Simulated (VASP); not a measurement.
# Al5Ga4P9 (an interface model) in VASP: single point with PBEsol

Aim: the single point of Al5Ga4P9 (an interface model) with PBEsol.

Program: VASP 6.6.1. These are calculated values, not measurements. Logs are shortened: lines on timing, memory, paths and dates and some standing lists are left out, and cuts for length are marked.

## 1. The cell of the first run

The cell holds layers of an interface, 18 atoms: a = 3.846 Å, b = 3.846 Å, c = 28.392 Å, α = 90.00°, β = 90.00°, γ = 120.00°.

## 2. Single point, PBEsol

INCAR

```
PREC = Accurate ; ENCUT = 400
EDIFF = 1E-6 ; ISMEAR = -1
SIGMA = 0.05 ; LREAL = False
LASPH = True ; NELM = 120
ALGO = Normal ; ISIF = 2
LWAVE = False ; LCHARG = True
GGA = PS ; LELF = True
LVHAR = True ; NBANDS = 71
GGA_COMPAT = False
```

KPOINTS

```
Automatic mesh
0
Gamma
  6 6 1
```

POSCAR

```
Al5Ga4P9
1.0
    2.7192440000     -2.7192440000      0.0000000000
    0.0000000000      2.7192440000     -2.7192440000
   16.3919148346     16.3919148346     16.3919148346
Ga Al P
4 5 9
Direct
    0.0000000000      0.0000000000      0.9996730000
    0.0000000000      0.0000000000      0.3312720000
    0.3333330000      0.6666670000      0.1101390000
    0.6666670000      0.3333330000      0.2206900000
    0.0000000000      0.0000000000      0.6655570000
    0.3333330000      0.6666670000      0.4423660000
    0.3333330000      0.6666670000      0.7771210000
    0.6666670000      0.3333330000      0.5539850000
    0.6666670000      0.3333330000      0.8886160000
    0.0000000000      0.0000000000      0.0825640000
    0.0000000000      0.0000000000      0.4144020000
    0.0000000000      0.0000000000      0.7489430000
    0.3333330000      0.6666670000      0.1930820000
    0.3333330000      0.6666670000      0.5257970000
    0.3333330000      0.6666670000      0.8605170000
    0.6666670000      0.3333330000      0.3036130000
    0.6666670000      0.3333330000      0.6373750000
    0.6666670000      0.3333330000      0.9718840000
```

Potentials or basis: VASP PAW PBE potentials, release 64 (Ga_d, Al, P).

Launch:

```sh
$ cat potpaw_PBE.64/Ga_d/POTCAR potpaw_PBE.64/Al/POTCAR potpaw_PBE.64/P/POTCAR > POTCAR
$ mpirun -np 1 vasp_std > vasp.out
```

OUTCAR:

```text
PREC = Accurate
   ENCUT = 400
   EDIFF = 1E-6
   ISMEAR = -1
   LREAL = False
   LASPH = True
   NELM = 120
   ISIF = 2
   GGA = PS

 ion  position               nearest neighbor table
   1  0.000  0.000  1.000-  10 2.35  18 2.36  18 2.36  18 2.36
   2  0.000  0.000  0.331-  16 2.36  16 2.36  16 2.36  11 2.36
   3  0.333  0.667  0.110-  10 2.35  10 2.35  10 2.35  13 2.35
   4  0.667  0.333  0.221-  16 2.35  13 2.35  13 2.35  13 2.35
   5  0.000  0.000  0.666-  17 2.36  17 2.36  17 2.36  12 2.37
   6  0.333  0.667  0.442-  11 2.36  11 2.36  11 2.36  14 2.37
[... 10 lines left out ...]
  17  0.667  0.333  0.637-   5 2.36   5 2.36   5 2.36   8 2.37
  18  0.667  0.333  0.972-   1 2.36   1 2.36   1 2.36   9 2.36

  LATTYP: Found a hexagonal cell.
 ALAT       =     3.8455917442
 C/A-ratio  =     7.3829026104

  Lattice vectors:

 A1 = (   2.7192440000,  -2.7192440000,   0.0000000000)
 A2 = (   0.0000000000,   2.7192440000,  -2.7192440000)
 A3 = (  16.3919148346,  16.3919148346,  16.3919148346)

Analysis of symmetry for initial positions (statically):
=====================================================================
 Subroutine PRICEL returns:
 Original cell was already a primitive cell.

 Routine SETGRP: Setting up the symmetry group for a
 hexagonal supercell.

 Subroutine GETGRP returns: Found  6 space group operations
 (whereof  6 operations were pure point group operations)
 out of a pool of 24 trial point group operations.

The static configuration has the point symmetry C_3v.

Analysis of symmetry for dynamics (positions and initial velocities):
=====================================================================
 Subroutine PRICEL returns:
 Original cell was already a primitive cell.

 Routine SETGRP: Setting up the symmetry group for a
 hexagonal supercell.

 Subroutine GETGRP returns: Found  6 space group operations
 (whereof  6 operations were pure point group operations)
 out of a pool of 24 trial point group operations.

The dynamic configuration has the point symmetry C_3v.

 Subroutine INISYM returns: Found  6 space group operations
 (whereof  6 operations are pure point group operations),
 and found     1 'primitive' translations

[... 109 lines left out ...]
   LREAL  =      F    real-space projection
   EDIFFG = 0.1E-04   stopping-criterion for IOM
   NSW    =      0    number of steps for IOM
   IBRION =     -1    ionic relax: 0-MD 1-quasi-New 2-CG
   NFREE  =      0    steps in history (QN), initial steepest desc. (CG)
   ISIF   =      2    stress and relaxation
   ISYM   =      2    0-nonsym 1-usesym 2-fastsym
   POTIM  = 0.5000    time-step for ionic-motion
   TEBEG  =    0.0;   TEEND  =   0.0 temperature during run
   PSTRESS=    0.0 pullay stress
   NELECT =     112.0000    total number of electrons
   NUPDOWN=      -1.0000    fix difference up-down
   EMIN   =  10.00;   EMAX   =-10.00  energy-range for DOS
   EFERMI =   0.00;   METHOD = LEGACY
   ISMEAR =    -1;   SIGMA  =   0.05  broadening in eV -4-tet -1-fermi 0-gaus
   EFERMI_NEDOS =   21; number of points for ismear=-14 and -15
   IALGO  =     38    algorithm
   IMIX   =      4    mixing-type and parameters
     AMIX     =   0.40;   BMIX     =  1.00
     AMIX_MAG =   1.60;   BMIX_MAG =  1.00
  volume/ion in A,a.u.               =      20.20       136.32
  Fermi-wavevector in a.u.,A,eV,Ry     =   1.105601  2.089283 16.631129  1.222353
  Thomas-Fermi vector in A             =   2.242090
   LORBIT       =      0    0 simple, 1 ext, 2 COOP (PROOUT), +10 PAW based schemes
   GGA     = PS    functional components
   LHFCALC =     F    Hartree Fock is set to
   AEXX    =    0.0000 exact exchange contribution
   IVDW    =     0    specifies the selected vdW correction
   LEPSILON=     F    determine dielectric tensor
   LRPA    =     F    only Hartree local field effects (RPA)
 non-spin polarized calculation
  energy-cutoff  :      400.00
  volume of cell :      363.62
 maximum number of plane-waves:      6633
 NGX is ok and might be reduce to    28

 number of electron     112.0000019 magnetization

 Free energy of the ion-electron system (eV)
  ---------------------------------------------------
  ext. energy  EPLUGINS =         0.00000000
  ---------------------------------------------------
  free energy    TOTEN  =       -94.58632263 eV

  energy without entropy =      -94.58632138  energy(sigma->0) =      -94.58632200

 E-fermi :   5.3486     XC(G=0):  -9.6753

 val. band max:        4.7641702973   @ k =   0.0000   0.0000   0.0000
 cond. band min:       5.9516755144   @ k =   0.5000   0.0000   0.0000
 fundamental gap:      1.1875052170
 Fermi energy:         5.3486221114

 k-point     1 :       0.0000    0.0000    0.0000
  band No.  band energies     occupation
      1      -9.7624      2.00000
      2      -9.7471      2.00000
      3      -9.7197      2.00000
      4      -9.6916      2.00000
      5      -9.6857      2.00000
      6      -9.6857      2.00000
[... 486 lines left out ...]
     67       9.7687      0.00000
     68       9.8280      0.00000
 [bands above 68 left out]

------------------------ aborting loop because EDIFF is reached ----------------------------------------

  FORCE on cell =-STRESS in cart. coord.  units (eV):
  Direction    XX          YY          ZZ          XY          YZ          ZX
  --------------------------------------------------------------------------------------
  -------------------------------------------------------------------------------------
  Total        0.8255314      0.8255314      0.8255314     -0.5513833     -0.5513833     -0.5513833
  in kB        3.6374485      3.6374485      3.6374485     -2.4295001     -2.4295001     -2.4295001
  external PRESSURE =       3.6374485 kB  Pullay stress =       0.0000000 kB

 VOLUME and BASIS-vectors are now :
 -----------------------------------------------------------------------------
  energy-cutoff  :      400.00
  volume of cell :      363.62
      direct lattice vectors                 reciprocal lattice vectors
     2.719244000 -2.719244000  0.000000000     0.245166181 -0.122583090 -0.122583090
     0.000000000  2.719244000 -2.719244000     0.122583090  0.122583090 -0.245166181
    16.391914835 16.391914835 16.391914835     0.020335228  0.020335228  0.020335228

 POSITION                                       TOTAL-FORCE (eV/Angst)
 -----------------------------------------------------------------------------------
     16.38655     16.38655     16.38655         0.004322      0.004322      0.004322
      5.43018      5.43018      5.43018         0.003433      0.003433      0.003433
      2.71180      2.71181     -0.00744         0.003245      0.003245      0.003245
      5.43036      2.71112      2.71112         0.001577      0.001577      0.001577
     10.90975     10.90975     10.90975        -0.000278     -0.000278     -0.000278
      8.15764      8.15764      5.43840         0.001091      0.001091      0.001091
[... 10 lines left out ...]
     12.26063      9.54138      9.54138        -0.000181     -0.000181     -0.000181
     17.74387     15.02462     15.02463         0.003513      0.003513      0.003513
 -----------------------------------------------------------------------------------
    total drift:                                0.000299      0.000008      0.000300

  FREE ENERGIE OF THE ION-ELECTRON SYSTEM (eV)
  ---------------------------------------------------
  free  energy   TOTEN  =       -94.5863226254 eV

  energy  without entropy=      -94.5863213778  energy(sigma->0) =      -94.58632200
```

OSZICAR:

```text
N       E                     dE             d eps       ncg     rms          rms(c)
DAV:   1     0.858663025624E+03    0.85866E+03   -0.39156E+04  1049   0.154E+03
DAV:   2     0.540679048543E+02   -0.80460E+03   -0.76615E+03  1154   0.420E+02
DAV:   3    -0.873767216163E+02   -0.14144E+03   -0.13337E+03  1198   0.145E+02
DAV:   4    -0.970552279994E+02   -0.96785E+01   -0.95606E+01  1276   0.395E+01
DAV:   5    -0.975909150232E+02   -0.53569E+00   -0.53397E+00  1453   0.891E+00    0.130E+01
DAV:   6    -0.950036896704E+02    0.25872E+01   -0.44666E+00  1396   0.150E+01    0.785E+00
DAV:   7    -0.946226083718E+02    0.38108E+00   -0.31627E+00  1180   0.532E+00    0.264E+00
DAV:   8    -0.945864761716E+02    0.36132E-01   -0.38051E-01  1261   0.433E+00    0.102E+00
DAV:   9    -0.945859952277E+02    0.48094E-03   -0.48545E-02  1292   0.142E+00    0.286E-01
DAV:  10    -0.945860147349E+02   -0.19507E-04   -0.59212E-03  1261   0.688E-01    0.119E-01
DAV:  11    -0.945862699268E+02   -0.25519E-03   -0.88000E-04  1412   0.214E-01    0.449E-02
DAV:  12    -0.945863040820E+02   -0.34155E-04   -0.97469E-05  1437   0.939E-02    0.223E-02
DAV:  13    -0.945863216586E+02   -0.17577E-04   -0.33998E-05  1172   0.749E-02    0.766E-03
DAV:  14    -0.945863226254E+02   -0.96674E-06   -0.78686E-06  1117   0.398E-02
   1 F= -.94586323E+02 E0= -.94586322E+02  d E =-.124757E-05
```

stdout:

```text
POSCAR found type information on POSCAR GaAlP
 POSCAR found :  3 types and      18 ions
 scaLAPACK will be used
 -----------------------------------------------------------------------------
|                                                                             |
|                                                                             |
|     You have a (more or less) 'large supercell' and for larger cells it     |
|     might be more efficient to use real-space projection operators.         |
|     Therefore, try LREAL= Auto in the INCAR file.                           |
|     Mind: For very accurate calculation, you might also keep the            |
|     reciprocal projection scheme (i.e. LREAL=.FALSE.).                      |
|                                                                             |
 -----------------------------------------------------------------------------

 -----------------------------------------------------------------------------
|                                                                             |
|                                                                             |
|     You enforced a specific xc type in the INCAR file but a different       |
|     I HOPE YOU KNOW WHAT YOU ARE DOING!                                     |
|                                                                             |
 -----------------------------------------------------------------------------

 LDA part: xc-table for (Slater+PW92), standard interpolation
 POSCAR, INCAR and KPOINTS ok, starting setup
 FFT: planning ... GRIDC
 FFT: planning ... GRID_SOFT
 FFT: planning ... GRID
 WAVECAR not read
 entering main loop
```

Wall time 3.9 min (1 thread of Intel Xeon (Emerald Rapids), shared host); peak memory 0.43 GiB.

Results:

```
Free energy            : -94.5863 eV
Pressure               : 0.4 GPa
Largest force          : 0.015 eV/Å
Band gap on the k mesh : 1.19 eV (least direct gap 1.78 eV)
```

Forces on the atoms (eV/Å):
```
Ga   0.004  0.004  0.004
Ga   0.003  0.003  0.003
Ga   0.003  0.003  0.003
Ga   0.002  0.002  0.002
Al   0.000  0.000  0.000
Al   0.001  0.001  0.001
Al   0.000  0.000  0.000
Al   0.000  0.000  0.000
Al  -0.001 -0.001 -0.001
P   -0.003 -0.003 -0.003
P   -0.009 -0.009 -0.009
P    0.000  0.000  0.000
P   -0.003 -0.003 -0.003
P    0.000  0.000  0.000
P    0.000  0.000  0.000
P   -0.002 -0.002 -0.002
P    0.000  0.000  0.000
P    0.004  0.004  0.004
```

Levels at points of the mesh, in eV from the valence-band top:
| k point | band 53 | band 54 | band 55 | band 56 | band 57 | band 58 | band 59 | band 60 |
| --- | --- | --- | --- | --- | --- | --- | --- | --- |
| (0.00, 0.00, 0.00) | -0.26 | -0.16 | 0.00 | 0.00 | 1.78 | 1.94 | 2.20 | 2.25 |
| (0.50, 0.00, 0.00) | -1.41 | -1.29 | -1.20 | -1.11 | 1.19 | 1.60 | 1.76 | 1.90 |

Caveat: the PAW data sets were made with another functional, which shifts forces and pressure a little.
